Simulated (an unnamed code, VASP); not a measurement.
## One calculation of CdS, two programs

```
Cd S
1.0
     0.03018    2.96939    2.96939
     2.96939    0.03018    2.96939
     2.96939    2.96939    0.03018
Cd S
1 1
Direct
  0.00108 0.00108 0.00108
  0.24892 0.24892 0.24892
```

Change from the starting cell: shear_111 strain +1.5%.

Alike in both runs: task single point; functional HSE06; k mesh 6 × 6 × 6; no spin polarisation.

|  | VASP | unnamed code |
| --- | --- | --- |
| version | VASP 6.6.1 | unnamed code |
| potentials or method | VASP PAW PBE potentials, release 64 (Cd, S) | plane waves, PAW |
| plane-wave cutoff (eV) | 520 | 420 |
| occupations | gaussian, width 0.01 eV | fixed |
| valence electrons in the cell | 18 | 26 |

```csv
,VASP,unnamed code,unnamed code less VASP
gap on the k mesh at the Fermi level (eV),2.05,2.05,-0.003
pressure (GPa),-0.4,-0.7,-0.26
"traceless stress, the component that is largest in VASP (GPa)",-0.28,-0.28,+0.001
rms of the force components (eV/Å),0.002,0.003,+0.0008
```

Atom by atom the forces differ by 0.001 eV/Å (rms over components). VASP's potentials hold 18 valence electrons a cell and the unnamed code's 26, so a difference there can come from the potentials and not from the codes. The unnamed code's warnings: stress exchange threshold loose, stress scf threshold loose.
